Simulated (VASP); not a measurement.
# TiO2 (P4_2/mnm) in VASP: single point with HSE06

Aim: the single point of TiO2 with HSE06.

Everything below comes from runs of VASP 6.6.1. Logs are shortened: lines on timing, memory, paths and dates and some standing lists are left out, and cuts for length are marked.

**Experimental background.**

“Shallow Valence Band of Rutile GeO2 and P-type Doping”, 2020, arxiv:2011.08928 quotes, for a bulk crystal of TiO2 at 1.6 K: band gap 3.03 eV (direct).

The runs below are set against these values where they give the same quantity.

**1. The cell of the first run**

Symmetry: P4_2/mnm, No. 136, tetragonal system. The conventional cell has a = 4.592 Å, b = 4.592 Å, c = 2.939 Å, α = 90.00°, β = 90.00°, γ = 90.00°. Ti (site symmetry mmm) has 6 O at 1.94 to 1.98 Å within 2.6 Å. O (site symmetry m2m) has 3 Ti at 1.94 to 1.98 Å and 1 O at 2.54 Å within 2.6 Å.

**2. Single point, HSE06**

POSCAR

```
TiO2
1.0
    4.5915991456      0.0000000000      0.0000000000
    0.0000000000      4.5915991456      0.0000000000
    0.0000000000      0.0000000000      2.9390735234
Ti O
2 4
Direct
    0.0000000000      0.0000000000      0.0000000000
    0.5000000000      0.5000000000      0.5000000000
    0.3044221957      0.3044221957      0.0000000000
    0.1955778043      0.8044221957      0.5000000000
    0.6955778043      0.6955778043      0.0000000000
    0.8044221957      0.1955778043      0.5000000000
```

INCAR.step1

```
  PREC = Accurate
  ENCUT = 520
  EDIFF = 1E-5
  ISMEAR = 0
  SIGMA = 0.01
  LREAL = False
  LASPH = True
  NELM = 60
  ALGO = Normal
  ISIF = 2
  LWAVE = True
  LCHARG = False
  NBANDS = 33
  GGA = PE
  KPAR = 4
```

INCAR.step2

```
  PREC = Accurate
  ENCUT = 520
  EDIFF = 1E-7
  ISMEAR = 0
  SIGMA = 0.01
  LREAL = False
  LASPH = True
  NELM = 60
  ALGO = Normal
  ISIF = 2
  LWAVE = False
  LCHARG = False
  GGA = PE
  LHFCALC = True
  HFSCREEN = 0.2079
  PRECFOCK = Fast
  NBANDS = 33
  ISTART = 1
  KPAR = 4
```

KPOINTS

```
Automatic mesh
0
Gamma
  4 4 6
```

Potentials or basis: VASP PAW PBE potentials, release 64 (Ti_sv, O).

Command:

```bash
cat potpaw_PBE.64/Ti_sv/POTCAR potpaw_PBE.64/O/POTCAR > POTCAR
cp INCAR.step1 INCAR
mpirun -np 4 vasp_std > vasp.out
cp INCAR.step2 INCAR
mpirun -np 4 vasp_std > vasp.out
```

OUTCAR:

```text
PREC = Accurate
   ENCUT = 520
   EDIFF = 1E-7
   ISMEAR = 0
   LREAL = False
   LASPH = True
   NELM = 60
   ISIF = 2
   GGA = PE
   LHFCALC = True
   HFSCREEN = 0.2079
   PRECFOCK = Fast
   ISTART = 1

 ion  position               nearest neighbor table
   1  0.000  0.000  0.000-   4 1.94   6 1.94   4 1.94   6 1.94   5 1.98   3 1.98
   2  0.500  0.500  0.500-   3 1.94   5 1.94   3 1.94   5 1.94   4 1.98   6 1.98
   3  0.304  0.304  0.000-   2 1.94   2 1.94   1 1.98
   4  0.196  0.804  0.500-   1 1.94   1 1.94   2 1.98
   5  0.696  0.696  0.000-   2 1.94   2 1.94   1 1.98
   6  0.804  0.196  0.500-   1 1.94   1 1.94   2 1.98

  LATTYP: Found a simple tetragonal cell.
 ALAT       =     4.5915991456
 C/A-ratio  =     0.6400980204

  Lattice vectors:

 A1 = (   4.5915991456,   0.0000000000,   0.0000000000)
 A2 = (   0.0000000000,   4.5915991456,   0.0000000000)
 A3 = (   0.0000000000,   0.0000000000,   2.9390735234)

Analysis of symmetry for initial positions (statically):
=====================================================================
 Subroutine PRICEL returns:
 Original cell was already a primitive cell.

 Routine SETGRP: Setting up the symmetry group for a
 simple tetragonal supercell.

 Subroutine GETGRP returns: Found 16 space group operations
 (whereof  8 operations were pure point group operations)
 out of a pool of 16 trial point group operations.

The static configuration has the point symmetry D_2h.
 The point group associated with its full space group is D_4h.

Analysis of symmetry for dynamics (positions and initial velocities):
=====================================================================
 Subroutine PRICEL returns:
 Original cell was already a primitive cell.

 Routine SETGRP: Setting up the symmetry group for a
 simple tetragonal supercell.

 Subroutine GETGRP returns: Found 16 space group operations
 (whereof  8 operations were pure point group operations)
 out of a pool of 16 trial point group operations.

The dynamic configuration has the point symmetry D_2h.
 The point group associated with its full space group is D_4h.

 Subroutine INISYM returns: Found 16 space group operations
 (whereof  8 operations are pure point group operations),
[... 108 lines left out ...]
   NFREE  =      0    steps in history (QN), initial steepest desc. (CG)
   ISIF   =      2    stress and relaxation
   ISYM   =      3    0-nonsym 1-usesym 2-fastsym
   POTIM  = 0.5000    time-step for ionic-motion
   TEBEG  =    0.0;   TEEND  =   0.0 temperature during run
   PSTRESS=    0.0 pullay stress
   NELECT =      48.0000    total number of electrons
   NUPDOWN=      -1.0000    fix difference up-down
   EMIN   =  10.00;   EMAX   =-10.00  energy-range for DOS
   EFERMI =   0.00;   METHOD = LEGACY
   ISMEAR =     0;   SIGMA  =   0.01  broadening in eV -4-tet -1-fermi 0-gaus
   EFERMI_NEDOS =   21; number of points for ismear=-14 and -15
   IALGO  =     38    algorithm
   IMIX   =      1    mixing-type and parameters
     AMIX     =   0.40;   BMIX     =  1.00
     AMIX_MAG =   1.60;   BMIX_MAG =  1.00
  volume/ion in A,a.u.               =      10.33        69.69
  Fermi-wavevector in a.u.,A,eV,Ry     =   1.503520  2.841240 30.756941  2.260571
  Thomas-Fermi vector in A             =   2.614619
   LORBIT       =      0    0 simple, 1 ext, 2 COOP (PROOUT), +10 PAW based schemes
   GGA     = PE    functional components
   LHFCALC =     T    Hartree Fock is set to
   PRECFOCK=fast      Normal, Fast or Accurate (Low or Medium for compatibility)
   ENCUT4O =  -1.0   cutoff for four orbital integrals eV
   NKREDX  =     1    reduce k-point grid by
   NKREDY  =     1    reduce k-point grid by
   NKREDZ  =     1    reduce k-point grid by
   AEXX    =    0.2500 exact exchange contribution
   HFSCREEN=    0.2079 screening length (either q_TF or 0.3 A-1)
   HFSCREENC=   0.2079 screening length for correlation (either q_TF or 0.3 A-1)
   ENCUTFOCK=  -1.0 apply spherical cutoff to Coloumb kernel
   IVDW    =     0    specifies the selected vdW correction
   LEPSILON=     F    determine dielectric tensor
   LRPA    =     F    only Hartree local field effects (RPA)
 non-spin polarized calculation
 Gauss-broadening in eV      SIGMA  =   0.01
  energy-cutoff  :      520.00
  volume of cell :       61.96
 maximum number of plane-waves:      1696
 NGX is ok and might be reduce to    36

 number of electron      48.0000019 magnetization

 Free energy of the ion-electron system (eV)
  ---------------------------------------------------
  ext. energy  EPLUGINS =         0.00000000
  ---------------------------------------------------
  free energy    TOTEN  =       -66.25867276 eV

  energy without entropy =      -66.25867276  energy(sigma->0) =      -66.25867276

 E-fermi :   4.1663     XC(G=0):  -9.3997

 val. band max:        3.9660209910   @ k =   0.0000   0.0000   0.0000
 cond. band min:       7.3353175438   @ k =   0.0000   0.0000   0.0000
 fundamental gap:      3.3692965527
 Fermi energy:         4.1662530397

 k-point     1 :       0.0000    0.0000    0.0000
  band No.  band energies     occupation
      1     -57.2799      2.00000
      2     -57.2612      2.00000
      3     -31.9384      2.00000
      4     -31.9384      2.00000
      5     -31.7545      2.00000
      6     -31.7545      2.00000
[... 853 lines left out ...]
     32      11.5642      0.00000
     33      11.6907      0.00000

------------------------ aborting loop because EDIFF is reached ----------------------------------------

  FORCE on cell =-STRESS in cart. coord.  units (eV):
  Direction    XX          YY          ZZ          XY          YZ          ZX
  --------------------------------------------------------------------------------------
  -------------------------------------------------------------------------------------
  Total       -0.2492059     -0.2492059      0.2553578     -0.0000000      0.0000000      0.0000000
  in kB       -6.4436285     -6.4436285      6.6026969     -0.0000000      0.0000000      0.0000000
  external PRESSURE =      -2.0948534 kB  Pullay stress =       0.0000000 kB

 VOLUME and BASIS-vectors are now :
 -----------------------------------------------------------------------------
  energy-cutoff  :      520.00
  volume of cell :       61.96
      direct lattice vectors                 reciprocal lattice vectors
     4.591599146  0.000000000  0.000000000     0.217789047  0.000000000  0.000000000
     0.000000000  4.591599146  0.000000000     0.000000000  0.217789047  0.000000000
     0.000000000  0.000000000  2.939073523     0.000000000  0.000000000  0.340243275

 POSITION                                       TOTAL-FORCE (eV/Angst)
 -----------------------------------------------------------------------------------
      0.00000      0.00000      0.00000        -0.000000      0.000000      0.000000
      2.29580      2.29580      1.46954        -0.000000      0.000000      0.000000
      1.39778      1.39778      0.00000         0.074205      0.074205     -0.000000
      0.89801      3.69358      1.46954        -0.074205      0.074205      0.000000
      3.19381      3.19381      0.00000        -0.074205     -0.074205      0.000000
      3.69358      0.89801      1.46954         0.074205     -0.074205     -0.000000
 -----------------------------------------------------------------------------------
    total drift:                               -0.000001     -0.000001      0.000000

  FREE ENERGIE OF THE ION-ELECTRON SYSTEM (eV)
  ---------------------------------------------------
  free  energy   TOTEN  =       -66.2586727574 eV

  energy  without entropy=      -66.2586727574  energy(sigma->0) =      -66.25867276
```

Run time: 23 min. Hardware: 4 MPI ranks of Intel Xeon 6975P-C (Granite Rapids), shared host; peak memory 0.31 GiB.

Results:

```
Free energy            : -66.2587 eV
Pressure               : -0.2 GPa
Largest force          : 0.105 eV/Å
Band gap on the k mesh : 3.37 eV
```

Forces on the atoms (eV/Å):
```
Ti   0.000  0.000  0.000
Ti   0.000  0.000  0.000
O    0.074  0.074  0.000
O   -0.074  0.074  0.000
O   -0.074 -0.074  0.000
O    0.074 -0.074  0.000
```

Caveat: the PAW data sets were made with another functional, which shifts forces and pressure a little.

**3. Against experiment**

Step 2. A measured gap of TiO2 is 3.03 eV (direct; 1.6 K; quoted in “Shallow Valence Band of Rutile GeO2 and P-type Doping”, 2020, arxiv:2011.08928); the calculated 3.37 eV misses it by +0.34 eV. 2 values of this kind are on record in papers (3.03 to 3.05 eV); this one was drawn at random among those near their median. The value is that of HSE06 on a finite k mesh, which can miss the band edges, without temperature or zero-point motion.
